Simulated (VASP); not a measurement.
# Ge3P5 (R3m) in VASP: a series of runs

The runs below take Ge3P5 through relaxation of cell and atoms, single point, with PBE.

Program: VASP 6.6.1. These are calculated values, not measurements. Logs are shortened: lines on timing, memory, paths and dates and some standing lists are left out, and cuts for length are marked.

## Step 1: The cell of the first run

The structure is trigonal, space group R3m (No. 160). Conventional cell: a = 7.050 Å, b = 7.050 Å, c = 10.480 Å, α = 90.00°, β = 90.00°, γ = 120.00°. Within 3.2 Å of Ge (site symmetry m) lie 6 P at 2.40 to 3.02 Å. P (site symmetry m) has 4 Ge at 2.40 to 3.02 Å and 2 P at 2.40 to 3.02 Å within 3.2 Å. P (site symmetry 3m) has 6 Ge at 2.40 to 3.02 Å within 3.2 Å. Within 3.2 Å of P (site symmetry 3m) lie 6 P at 2.40 to 3.02 Å.

## Step 2: Relaxation of cell and atoms, PBE

The input, INCAR:

```
SYSTEM = Ge3P5
ALGO = Normal
EDIFF = 1E-7
EDIFFG = -0.08
ENCUT = 600
GGA = PE
IBRION = 2
ISIF = 3
ISMEAR = 0
LASPH = .TRUE.
LCHARG = .FALSE.
LREAL = .FALSE.
LWAVE = .FALSE.
NELM = 60
NSW = 36
PREC = Accurate
SIGMA = 0.2
```

The input, KPOINTS:

```
k-points
0
G
  3 3 3
  0 0 0
```

The input, POSCAR:

```
Ge3P5
1.0
    3.5250000000      2.0351597000      3.4933333300
   -3.5250000000      2.0351597000      3.4933333300
    0.0000000000     -4.0703194000      3.4933333300
Ge P
3 5
Direct
    0.7730000000      0.2730000000      0.2730000000
    0.2730000000      0.7730000000      0.2730000000
    0.2730000000      0.2730000000      0.7730000000
    0.7270000000      0.7270000000      0.2270000000
    0.2270000000      0.2270000000      0.2270000000
    0.7730000000      0.7730000000      0.7730000000
    0.7270000000      0.2270000000      0.7270000000
    0.2270000000      0.7270000000      0.7270000000
```

Potentials or basis: VASP PAW PBE potentials, release 64 (Ge_d, P).

Command:

```
$ cat potpaw_PBE.64/Ge_d/POTCAR potpaw_PBE.64/P/POTCAR > POTCAR
$ mpirun -np 1 vasp_std > vasp.out
```

OUTCAR:

```text
SYSTEM = Ge3P5
   EDIFF = 1E-7
   EDIFFG = -0.08
   ENCUT = 600
   GGA = PE
   IBRION = 2
   ISIF = 3
   ISMEAR = 0
   LASPH = .TRUE.
   LREAL = .FALSE.
   NELM = 60
   NSW = 36
   PREC = Accurate

 ion  position               nearest neighbor table
   1  0.773  0.273  0.273-   4 2.40   5 2.40   7 2.40
   2  0.273  0.773  0.273-   4 2.40   5 2.40   8 2.40
   3  0.273  0.273  0.773-   7 2.40   8 2.40   5 2.40
   4  0.727  0.727  0.227-   1 2.40   2 2.40   6 2.40
   5  0.227  0.227  0.227-   1 2.40   2 2.40   3 2.40
   6  0.773  0.773  0.773-   7 2.40   8 2.40   4 2.40
   7  0.727  0.227  0.727-   3 2.40   6 2.40   1 2.40
   8  0.227  0.727  0.727-   3 2.40   6 2.40   2 2.40

  LATTYP: Found a trigonal (rhomboedric) cell.
 ALAT       =     5.3638491551
 COS(alpha) =     0.1362359464

  Lattice vectors:

 A1 = (   3.5250000000,   2.0351597000,   3.4933333300)
 A2 = (  -3.5250000000,   2.0351597000,   3.4933333300)
 A3 = (   0.0000000000,  -4.0703194000,   3.4933333300)

Analysis of symmetry for initial positions (statically):
=====================================================================
 Subroutine PRICEL returns:
 Original cell was already a primitive cell.

 Routine SETGRP: Setting up the symmetry group for a
 trigonal (rhombohedral) supercell.

 Subroutine GETGRP returns: Found  6 space group operations
 (whereof  6 operations were pure point group operations)
 out of a pool of 12 trial point group operations.

The static configuration has the point symmetry C_3v.

Analysis of symmetry for dynamics (positions and initial velocities):
=====================================================================
 Subroutine PRICEL returns:
 Original cell was already a primitive cell.

 Routine SETGRP: Setting up the symmetry group for a
 trigonal (rhombohedral) supercell.

 Subroutine GETGRP returns: Found  6 space group operations
 (whereof  6 operations were pure point group operations)
 out of a pool of 12 trial point group operations.

The dynamic configuration has the point symmetry C_3v.

 Subroutine INISYM returns: Found  6 space group operations
 (whereof  6 operations are pure point group operations),
 and found     1 'primitive' translations

----------------------------------------------------------------------------------------

                                     Primitive cell

  volume of cell :     150.3657

  direct lattice vectors                    reciprocal lattice vectors
     3.525000000  2.035159700  3.493333330     0.141843972  0.081893655  0.095419847
    -3.525000000  2.035159700  3.493333330    -0.141843972  0.081893655  0.095419847
     0.000000000 -4.070319400  3.493333330     0.000000000 -0.163787310  0.095419847

  length of vectors
     5.363849155  5.363849155  5.363849156     0.189555349  0.189555349  0.189555349

  position of ions in fractional coordinates (direct lattice)
     0.773000000  0.273000000  0.273000000
     0.273000000  0.773000000  0.273000000
     0.273000000  0.273000000  0.773000000
     0.727000000  0.727000000  0.227000000
     0.227000000  0.227000000  0.227000000
     0.773000000  0.773000000  0.773000000
     0.727000000  0.227000000  0.727000000
     0.227000000  0.727000000  0.727000000

  ion indices of the primitive-cell ions
   primitive index   ion index
                 1           1
                 2           2
                 3           3
                 4           4
                 5           5
                 6           6
                 7           7
                 8           8

----------------------------------------------------------------------------------------

 KPOINTS: k-points

Automatic generation of k-mesh.
 Grid dimensions read from file:
 generate k-points for:    3    3    3

 Generating k-lattice:

  Cartesian coordinates                     Fractional coordinates (reciprocal lattice)
     0.047281324  0.027297885  0.031806616     0.333333333  0.000000000  0.000000000
    -0.047281324  0.027297885  0.031806616     0.000000000  0.333333333  0.000000000
     0.000000000 -0.054595770  0.031806616     0.000000000  0.000000000  0.333333333

  Length of vectors
     0.063185116  0.063185116  0.063185116

  Shift w.r.t. Gamma in fractional coordinates (k-lattice)
     0.000000000  0.000000000  0.000000000

 Subroutine IBZKPT returns following result:
 ===========================================

 Found      6 irreducible k-points:

 Following reciprocal coordinates:
            Coordinates               Weight
  0.000000  0.000000  0.000000      1.000000
  0.333333  0.000000  0.000000      6.000000
  0.333333  0.333333  0.000000      6.000000
 -0.333333  0.333333  0.000000      6.000000
  0.333333  0.333333  0.333333      2.000000
 -0.333333  0.333333  0.333333      6.000000
   k-points           NKPTS =      6   k-points in BZ     NKDIM =      6   number of bands    NBANDS=     40
   number of dos      NEDOS =    301   number of ions     NIONS =      8
   total plane-waves  NPLWV = 110592
   dimension x,y,z NGX =    48 NGY =   48 NGZ =   48
   dimension x,y,z NGXF=    96 NGYF=   96 NGZF=   96
   ions per type =               3   5
   NGX,Y,Z   is equivalent  to a cutoff of  14.88, 14.88, 14.88 a.u.
   NGXF,Y,Z  is equivalent  to a cutoff of  29.75, 29.75, 29.75 a.u.
 SYSTEM =  Ge3P5
   PREC   = accura    normal or accurate (medium, high low for compatibility)
   ISTART =      0    job   : 0-new  1-cont  2-samecut
   ICHARG =      2    charge: 1-file 2-atom 10-const
   ISPIN  =      1    spin polarized calculation?
   LNONCOLLINEAR =      F non collinear calculations
   LSORBIT =      F    spin-orbit coupling
   LASPH  =      T    aspherical Exc in radial PAW
   ENCUT  =  600.0 eV  44.10 Ry    6.64 a.u.  10.71 10.71 10.71*2*pi/ulx,y,z
   NELM   =     60;   NELMIN=  2; NELMDL= -5     # of ELM steps
   EDIFF  = 0.1E-06   stopping-criterion for ELM
   LREAL  =      F    real-space projection
   EDIFFG = -.8E-01   stopping-criterion for IOM
   NSW    =     36    number of steps for IOM
   IBRION =      2    ionic relax: 0-MD 1-quasi-New 2-CG
   NFREE  =      1    steps in history (QN), initial steepest desc. (CG)
   ISIF   =      3    stress and relaxation
   ISYM   =      2    0-nonsym 1-usesym 2-fastsym
   POTIM  = 0.5000    time-step for ionic-motion
   TEBEG  =    0.0;   TEEND  =   0.0 temperature during run
   PSTRESS=    0.0 pullay stress
   NELECT =      67.0000    total number of electrons
   NUPDOWN=      -1.0000    fix difference up-down
   EMIN   =  10.00;   EMAX   =-10.00  energy-range for DOS
   EFERMI =   0.00;   METHOD = LEGACY
   ISMEAR =     0;   SIGMA  =   0.20  broadening in eV -4-tet -1-fermi 0-gaus
   EFERMI_NEDOS =   21; number of points for ismear=-14 and -15
   IALGO  =     38    algorithm
   IMIX   =      4    mixing-type and parameters
     AMIX     =   0.40;   BMIX     =  1.00
     AMIX_MAG =   1.60;   BMIX_MAG =  1.00
  volume/ion in A,a.u.               =      18.80       126.84
  Fermi-wavevector in a.u.,A,eV,Ry     =   1.250403  2.362920 21.272826  1.563509
  Thomas-Fermi vector in A             =   2.384399
   LORBIT       =      0    0 simple, 1 ext, 2 COOP (PROOUT), +10 PAW based schemes
   GGA     = PE    functional components
   LHFCALC =     F    Hartree Fock is set to
   AEXX    =    0.0000 exact exchange contribution
   IVDW    =     0    specifies the selected vdW correction
   LEPSILON=     F    determine dielectric tensor
   LRPA    =     F    only Hartree local field effects (RPA)
 conjugate gradient relaxation of ions
 non-spin polarized calculation
 Gauss-broadening in eV      SIGMA  =   0.20
  energy-cutoff  :      600.00
  volume of cell :      150.37
 maximum number of plane-waves:      5020
 NGX is ok and might be reduce to    48

--------------------------------------- Ionic step        1  -------------------------------------------

 number of electron      67.0000002 magnetization

 Free energy of the ion-electron system (eV)
  ---------------------------------------------------
  ext. energy  EPLUGINS =         0.00000000
  ---------------------------------------------------
  free energy    TOTEN  =       -39.45492892 eV

  energy without entropy =      -39.41653919  energy(sigma->0) =      -39.43573406

------------------------ aborting loop because EDIFF is reached ----------------------------------------

  FORCE on cell =-STRESS in cart. coord.  units (eV):
  Direction    XX          YY          ZZ          XY          YZ          ZX
  --------------------------------------------------------------------------------------
  -------------------------------------------------------------------------------------
  Total        1.4464250      1.4464250     -6.5719945      0.0000000      0.0000000      0.0000000
  in kB       15.4119505     15.4119505    -70.0259292      0.0000000      0.0000000      0.0000000
  external PRESSURE =     -13.0673427 kB  Pullay stress =       0.0000000 kB
[... 107 lines left out ...]
  FREE ENERGIE OF THE ION-ELECTRON SYSTEM (eV)
  ---------------------------------------------------
  free  energy   TOTEN  =       -39.8896438719 eV

  energy  without entropy=      -39.8487110992  energy(sigma->0) =      -39.86917749

[... ionic steps 4 to 11 ...]

--------------------------------------- Ionic step       12  -------------------------------------------

 number of electron      66.9999981 magnetization

------------------------ aborting loop because EDIFF is reached ----------------------------------------

  FORCE on cell =-STRESS in cart. coord.  units (eV):
  Direction    XX          YY          ZZ          XY          YZ          ZX
  --------------------------------------------------------------------------------------
  -------------------------------------------------------------------------------------
  Total        0.3538391      0.3538391     -0.0263710      0.0000000      0.0000000      0.0000000
  in kB        3.9501304      3.9501304     -0.2943963      0.0000000      0.0000000      0.0000000
  external PRESSURE =       2.5352882 kB  Pullay stress =       0.0000000 kB
[... 69 lines left out ...]
  energy  without entropy=      -39.9188795403  energy(sigma->0) =      -39.94819035

--------------------------------------- Ionic step       14  -------------------------------------------

 number of electron      66.9999979 magnetization

 Free energy of the ion-electron system (eV)
  ---------------------------------------------------
  ext. energy  EPLUGINS =         0.00000000
  ---------------------------------------------------
  free energy    TOTEN  =       -39.97789113 eV

  energy without entropy =      -39.91689299  energy(sigma->0) =      -39.94739206

 E-fermi :   6.5563     XC(G=0): -10.6742

 val. band max:        6.5556918073   @ k =  -0.3333   0.3333   0.0000
 cond. band min:       6.6842044955   @ k =  -0.3333   0.3333   0.3333
 fundamental gap:      0.1285126882
 Fermi energy:         6.5563125103

 k-point     1 :       0.0000    0.0000    0.0000
  band No.  band energies     occupation
      1     -17.7370      2.00000
      2     -17.7333      2.00000
      3     -17.7333      2.00000
      4     -17.7170      2.00000
      5     -17.7166      2.00000
      6     -17.7166      2.00000
[... 282 lines left out ...]
  FREE ENERGIE OF THE ION-ELECTRON SYSTEM (eV)
  ---------------------------------------------------
  free  energy   TOTEN  =       -39.9778911261 eV

  energy  without entropy=      -39.9168929927  energy(sigma->0) =      -39.94739206

 reached required accuracy - stopping structural energy minimisation
```

Run time: 6.3 min. Hardware: 1 thread of Intel Xeon 6975P-C (Granite Rapids), shared host; peak memory 0.34 GiB.

What came out:

```
Free energy                           : -39.9779 eV
Relaxed volume                        : 18.01 Å³/atom
Relaxed cell                          : a = 5.251 Å, b = 5.251 Å, c = 5.251 Å, α = 86.60°, β = 86.60°, γ = 86.60°
Space group after relaxing (to 0.1 Å) : R3m (No. 160)
Energy gained by relaxing             : 65.4 meV/atom
Ionic steps                           : 14
Pressure after relaxing               : -0.1 GPa
Largest force after relaxing          : 0.054 eV/Å
Band gap on the k mesh                : zero (an odd number of electrons rules out a gap without spin polarisation)
```

Forces in eV/Å, atoms in the order of the input:
```
Ge  -0.004 -0.002 -0.023
Ge   0.004 -0.002 -0.023
Ge   0.000  0.004 -0.023
P    0.000  0.019  0.011
P    0.000  0.000 -0.019
P    0.000  0.000  0.054
P    0.017 -0.010  0.011
P   -0.017 -0.010  0.011
```

The path:
```csv
step,energy change (eV),largest force (eV/Å),pressure (GPa),volume (Å³)
1,0.0000,1.9003,-1.31,150.37
2,-0.4171,0.5501,0.99,146.94
3,-0.4347,0.4953,1.68,146.09
4,-0.4884,0.1492,-1.02,149.83
5,-0.4885,0.1658,-0.88,149.62
6,-0.5028,0.1295,-0.35,148.05
7,-0.5050,0.1939,0.19,146.73
8,-0.5053,0.1756,0.11,147.04
9,-0.5125,0.0873,-0.16,146.52
10,-0.5155,0.1628,-0.49,145.72
11,-0.5199,0.1344,-0.11,144.56
12,-0.5211,0.1115,0.25,143.52
13,-0.5226,0.0831,0.08,143.78
14,-0.5230,0.0542,-0.10,144.06
```

Final structure:
```cif
data_structure
_symmetry_space_group_name_H-M 'P 1'
_symmetry_Int_Tables_number 1
_cell_length_a 5.2512
_cell_length_b 5.2512
_cell_length_c 5.2512
_cell_angle_alpha 86.598
_cell_angle_beta 86.598
_cell_angle_gamma 86.598
_cell_volume 144.06
loop_
_atom_site_label
_atom_site_type_symbol
_atom_site_fract_x
_atom_site_fract_y
_atom_site_fract_z
_atom_site_occupancy
Ge1 Ge 0.76748 0.26572 0.26572 1
Ge2 Ge 0.26572 0.76748 0.26572 1
Ge3 Ge 0.26572 0.26572 0.76748 1
P1 P 0.73581 0.73581 0.21148 1
P2 P 0.23493 0.23493 0.23493 1
P3 P 0.78305 0.78305 0.78305 1
P4 P 0.73581 0.21148 0.73581 1
P5 P 0.21148 0.73581 0.73581 1
```

Caveat: the k points lie up to 0.40 Å⁻¹ apart in the final cell, too coarse for converged energies and pressures of a metal; an odd number of electrons without spin polarisation forces a metal; a magnetic or distorted state may lie lower; the relaxation stopped at a loose force limit of 0.08 eV/Å, so its end isn't a converged minimum.

[end of part 1 of 2]

The gap in the log of VASP goes by the Fermi energy; the results here count the filled bands.